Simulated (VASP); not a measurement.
Runs of VASP 6.6.1 on Ge. The structure is that of space group P6_3/mmc (No. 194), or close to it. The cells are those of the table. This isn't the form of Ge at room conditions, which is diamond.

```csv
cell,gap on the mesh (eV),pressure (GPa)
"a = 3.797, b = 3.797, c = 6.499 Å, angles 90.0, 90.0, 120.0°, 4 atoms",none,(a)
"a = 3.949, b = 3.949, c = 5.749 Å, angles 90.0, 90.0, 120.0°, 4 atoms",none,(b)
"a = 4.101, b = 4.101, c = 5.749 Å, angles 90.0, 90.0, 120.0°, 4 atoms",none,-2.2
"a = 3.797, b = 3.797, c = 6.749 Å, angles 90.0, 90.0, 120.0°, 4 atoms",none,-5.5
"a = 3.949, b = 3.949, c = 5.999 Å, angles 90.0, 90.0, 120.0°, 4 atoms",none,-1.4
```

Alike in all rows: task single point; level PBEsol; potentials or basis VASP PAW PBE potentials, release 64 (Ge_d); no spin polarisation; k mesh 12 × 12 × 8; cutoff (eV) 520; smearing gaussian 0.15 eV.

Problem. Fill in the values left out.

Solution. (a) -3.1; (b) 2.4.

Caveats: the PAW data sets were made with another functional, which shifts forces and pressure a little; the cell stands under tension (at least some runs); the stress differs along the axes, from 0 to 6 GPa (at least some runs).

A k mesh can miss the band edges, and the runs leave out spin-orbit coupling on Ge.

A gap of «none» marks levels without a gap at the run's occupations.

Cost: 5 timed runs behind this (PBEsol single point; inputs of 4 atoms) took 84 s to 2.7 min of wall time each (median 2.3 min), on one MPI rank of Intel Xeon 6975P-C (Granite Rapids). Launch command: `mpirun -np 1 vasp_std > vasp.out`. The hosts were shared, so the times are rough.
